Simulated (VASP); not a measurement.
Wanted: the native input for a VASP 6.6.1 run.

* Task: single point
* Functional: PBE
* Potentials or basis: VASP PAW PBE potentials, release 64 (Mg, Se)
* Cutoff: 600 eV
* k mesh: 4 × 4 × 4
* Occupations: gaussian, width 0.01 eV
* Spin: no spin polarisation
* Dipole correction: no
* Further INCAR settings: ALGO = Normal; EDIFF = 1e-06; NBANDS = 11

The structure of MgSe lies in POSCAR:

```
MgSe
1.0
    0.0000000000      3.0627477297      3.0627477297
    3.0627477297      0.0000000000      3.0627477297
    3.0627477297      3.0627477297      0.0000000000
Mg Se
1 1
Direct
    0.0000000000      0.0000000000      0.0000000000
    0.2500000000      0.2500000000      0.2500000000
```

This cell differs from its parent crystal: strain +3.0%.

One way to write it, as run:

INCAR

```
PREC = Accurate
ENCUT = 600
EDIFF = 1E-6
ISMEAR = 0
SIGMA = 0.01
LREAL = False
LASPH = True
NELM = 120
ALGO = Normal
ISIF = 2
LWAVE = False
LCHARG = False
GGA = PE
NBANDS = 11
GGA_COMPAT = False
```

KPOINTS

```
regular mesh
0
Gamma
  4 4 4
```

Potentials or basis: VASP PAW PBE potentials, release 64 (Mg, Se).

Command:

```sh
$ cat potpaw_PBE.64/Mg/POTCAR potpaw_PBE.64/Se/POTCAR > POTCAR
$ mpirun -np 1 vasp_std > vasp.out
```

Results of the run:

| Item | Value |
| --- | --- |
| Pressure | -2.5 GPa |
| Band gap on the k mesh | 2.26 eV, direct |

Caveat: the k points lie up to 0.44 Å⁻¹ apart; the cell differs from its parent crystal (strain +3.0%).

It took 7.2 s on 1 thread of Intel(R) Xeon(R) Platinum 8375C CPU @ 2.90GHz (Ice Lake), on a shared host, peak memory 0.2 GiB.
